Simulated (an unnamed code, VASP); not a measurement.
Two plane-wave programs on InGa3Se2

```xyz
6
Lattice="5.4141 0.0000 0.0000 0.0000 5.4141 0.0000 0.0000 0.0000 6.1229" Properties=species:S:1:pos:R:3 pbc="T T T"
In    0.0000    0.0000    0.2389
Ga    0.0000    0.0000    3.0437
Ga    2.7071    0.0000    3.5499
Ga    0.0000    2.7071    3.5499
Se    2.7071    0.0000    5.9786
Se    0.0000    2.7071    5.9786
```

Alike in both runs: functional PBE; k mesh 4 × 4 × 4; occupations gaussian, width 0.1 eV; no spin polarisation.

The unnamed code relaxed the structure, and its values are those at the end. VASP's run is a single point on that final structure, the one shown.

|  | VASP | unnamed code |
| --- | --- | --- |
| version | VASP 6.6.1 | unnamed code |
| potentials or method | VASP PAW PBE potentials, release 64 (In_d, Ga_d, Se) | scalar-relativistic, plane waves, PAW |
| plane-wave cutoff (eV) | 520 | 420 |
| valence electrons in the cell | 64 | 84 |

```csv
,VASP,unnamed code,unnamed code less VASP
gap on the k mesh at the Fermi level (eV),none,none,-
pressure (GPa),0.3,0.3,-0.05
rms of the force components (eV/Å),0.009,0.005,-0.0045
```

A gap of «none» marks a metal or a gap that the smearing closes. The functional is the same, so the differences come from potentials, cutoffs and numerics. VASP's potentials hold 64 valence electrons a cell and the unnamed code's 84, so a difference there can come from the potentials and not from the codes.

How long it took:

- unnamed code: 61 s of wall time on 1 thread of an Intel Xeon Platinum 8488C (Sapphire Rapids), started by `dft run input.yaml --threads 1 --pin off --max-ram 2560MiB --backend cpu --events-out ev --progress --plain --runs-dir out`.

Each run was timed once on a host shared with other jobs, which can slow it. The unnamed code's time covers its whole relaxation, of 7 steps. The unnamed code was a development build. These times show the scale of the cost.
